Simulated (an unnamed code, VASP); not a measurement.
Two plane-wave programs on Ir

```xyz
1
Lattice="0.0000 1.9061 1.9061 1.9061 0.0000 1.9061 1.9061 1.9061 0.0000" Properties=species:S:1:pos:R:3 pbc="T T T"
Ir    0.0000    0.0000    0.0000
```

Alike in both runs: task single point; functional LDA; k mesh 15 × 15 × 15; occupations fermi-dirac, width 0.1 eV; no spin polarisation.

```csv
,VASP,unnamed code
version,VASP 6.6.1,unnamed code
potentials or method,"VASP PAW LDA potentials, release 64 (Ir), cutoff 520 eV","plane waves (420 eV) with PAW, scalar-relativistic"
valence electrons in the cell,9,17
```

|  | VASP | unnamed code | unnamed code less VASP |
| --- | --- | --- | --- |
| pressure (GPa) | 2.3 | -0.3 | -2.59 |

LDA's correlation is that of Perdew and Zunger in VASP and of Perdew and Wang (1992) in the unnamed code. VASP's potentials hold 9 valence electrons a cell and the unnamed code's 17, so a difference there can come from the potentials and not from the codes.

Neither program's run includes spin-orbit coupling.

Cost of the runs:

- unnamed code: 0.66 s of wall time on 2 threads of an Arm Neoverse V2, started by `dft run input.yaml --threads 2 --pin off --max-ram 5120MiB --backend cpu --events-out ev --progress --plain --runs-dir out`.

Each time is that of a single run on a shared host, so it is rough. A time includes anything else that the run computed. The unnamed code was a development build. These times show the scale of the cost.
